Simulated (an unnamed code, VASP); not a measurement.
Two plane-wave programs on Li4Ge2B

```
Li Ge B
1.0
     2.02632    1.16989    6.59638
    -2.02632    1.16989    6.59638
     0.00000   -2.33979    6.59638
Li Ge B
4 2 1
Direct
  0.16483 0.16483 0.16483
  0.31308 0.31308 0.31308
  0.02103 0.02103 0.02103
  0.44896 0.44896 0.44896
  0.57690 0.57690 0.57690
  0.74425 0.74425 0.74425
  0.85885 0.85885 0.85885
```

Alike in both runs: functional PBE; k mesh 12 × 12 × 12; occupations gaussian, width 0.1 eV; no spin polarisation.

The unnamed code relaxed the structure, and its values are those at the end. VASP's run is a single point on that final structure, the one shown.

|  | VASP | unnamed code |
| --- | --- | --- |
| version | VASP 6.6.1 | unnamed code |
| potentials or method | VASP PAW PBE potentials, release 64 (Li_sv, Ge_d, B) | scalar-relativistic, plane waves, PAW |
| plane-wave cutoff (eV) | 520 | 420 |
| valence electrons in the cell | 43 | 43 |

|  | VASP | unnamed code | unnamed code less VASP |
| --- | --- | --- | --- |
| gap on the k mesh at the Fermi level (eV) | none | none | - |
| rms of the force components (eV/Å) | 0.006 | 0.005 | -0.0005 |

A gap of «none» marks a metal or a gap that the smearing closes. With one functional, cell and mesh, what is left measures potentials, basis and numerics.

Noted on VASP's run: the cutoff is under 1.25 times that of the potentials, so the pressure is a little rough.

Cost of the runs:

|  | unnamed code | VASP |
| --- | --- | --- |
| wall time | 6.4 min | not given |
| run on | 1 thread | 1 core |
| processor | Intel Xeon at 2.5 GHz (Skylake/Cascade Lake) | Intel Xeon 6975P-C (Granite Rapids) |
| launch command | `dft run input.yaml --threads 1 --pin off --max-ram 2560MiB --backend cpu --events-out ev --progress --plain --runs-dir out` | `mpirun -np 1 vasp_std > vasp.out` |

Each run was timed once on a host shared with other jobs, which can slow it. The unnamed code's time covers its whole relaxation, of 4 steps. The unnamed code was a development build. These times show the scale of the cost.
